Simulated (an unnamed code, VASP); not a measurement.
**PbO3: VASP beside the unnamed code**

Contents of INCAR:

```
SYSTEM = PbO3
  ALGO = Normal
  EDIFF = 1E-6
  EDIFFG = -0.04
  ENCUT = 600
  GGA = PE
  IBRION = 2
  ISIF = 3
  ISMEAR = 0
  LASPH = .TRUE.
  LCHARG = .FALSE.
  LREAL = .FALSE.
  LWAVE = .FALSE.
  NELM = 60
  NSW = 90
  PREC = Accurate
  SIGMA = 0.1
```

KPOINTS

```
k-points
0
G
  6 6 6
  0 0 0
```

Contents of POSCAR:

```
PbO3
1.0
    0.0000000000      3.1798865600      3.1798865600
    3.1798865600      0.0000000000      3.1798865600
    3.1798865600      3.1798865600      0.0000000000
Pb O
1 3
Direct
    0.5000000000      0.5000000000      0.5000000000
    0.2500000000      0.2500000000      0.2500000000
    0.7500000000      0.7500000000      0.7500000000
    0.0000000000      0.0000000000      0.0000000000
```

Input for the unnamed code:

```yaml
crystal:
  lattice:
    - [0.0, 3.17988656, 3.17988656]
    - [3.17988656, 0.0, 3.17988656]
    - [3.17988656, 3.17988656, 0.0]
  atoms:
    - { symbol: Pb, position: [0.5, 0.5, 0.5] }
    - { symbol: O, position: [0.25, 0.25, 0.25] }
    - { symbol: O, position: [0.75, 0.75, 0.75] }
    - { symbol: O, position: [0.0, 0.0, 0.0] }
basis:
  ecutwfc: 420
kpoints:
  mp_grid: { grid: [6, 6, 6] }
hamiltonian:
  xc: pbe
scf:
  occupations: { method: gaussian, width: 0.1 }
  lower_state_search: "off"
output:
  forces: true
  stress: true
  eigenvalues: true
relax:
  adjacent_minimum: "off"
  f_tol: 0.04
  max_steps: 70
  cell: { stress_tol: 0.4 }
```

Alike in both runs: task relaxation of cell and atoms; functional PBE; k mesh 6 × 6 × 6; occupations gaussian, width 0.1 eV; no spin polarisation.

|  | VASP | unnamed code |
| --- | --- | --- |
| version | VASP 6.6.1 | unnamed code |
| potentials or method | VASP PAW PBE potentials, release 64 (Pb_d, O), cutoff 600 eV | scalar-relativistic, plane waves, PAW |
| valence electrons in the cell | 32 | 32 |

The unnamed code gave:

```
gap on the k mesh at the Fermi level, each at its own relaxed structure (eV) : none
relaxed volume (Å³/atom)                                                     : 11.08
relaxed cell length with the largest relative difference (Å)                 : 3.972
```

**Question.** Which values does VASP return?

**Answer.** gap on the k mesh at the Fermi level, each at its own relaxed structure (eV): none; relaxed volume (Å³/atom): 11.06; relaxed cell length with the largest relative difference (Å): 3.970.

A gap of «none» marks a metal or a gap that the smearing closes.

Neither program's run includes spin-orbit coupling. Noted on VASP's run: the volume moved by over 15 %.

Cost of the runs:

|  | VASP | unnamed code |
| --- | --- | --- |
| wall time | not given | 19 s |
| run on | 1 core | 1 thread |
| processor | Intel Xeon 8259CL | Arm Neoverse N1 |
| launch command | `mpirun -np 1 vasp_std > vasp.out` | `dft run input.yaml --threads 1 --pin off --max-ram 2048MiB --backend cpu --events-out ev --progress --plain --runs-dir out` |

Each time is that of a single run on a host shared with other jobs, which can slow it. The unnamed code's time covers its whole relaxation, of 8 steps. The unnamed code was a development build. These times show the scale of the cost.
